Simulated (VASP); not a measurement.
A run of VASP 6.6.1 is set up as follows.

File INCAR:

```
ALGO = Normal ; EDIFF = 1E-6
ENCUT = 500 ; GGA = PE
GGA_COMPAT = False ; ISIF = 2
ISMEAR = 0 ; LASPH = True
LCHARG = False ; LREAL = False
LWAVE = False ; NBANDS = 14
NELM = 120 ; PREC = Accurate
SIGMA = 0.1
```

The input KPOINTS:

```
k-points
0
Gamma
  18 18 18
```

The input POSCAR:

```
Rh
1.0
    0.0000000000      1.9709670815      1.9709670815
    1.9709670815      0.0000000000      1.9709670815
    1.9709670815      1.9709670815      0.0000000000
Rh
1
Direct
    0.0000000000      0.0000000000      0.0000000000
```

Potentials or basis: VASP PAW PBE potentials, release 64 (Rh_pv).

Command:

```bash
$ cat potpaw_PBE.64/Rh_pv/POTCAR > POTCAR
$ mpirun -np 1 vasp_std > vasp.out
```

(1) Predict the band gap on the k mesh.

(2) Predict the pressure.

Answers

(1) zero (an odd number of electrons rules out a gap without spin polarisation).

(2) -17.7 GPa.

Caveat: the cell stands under tension.

The PBE single point behind this took 24 s on one MPI rank of Intel Xeon 8481C. The host was shared, so the time is rough.
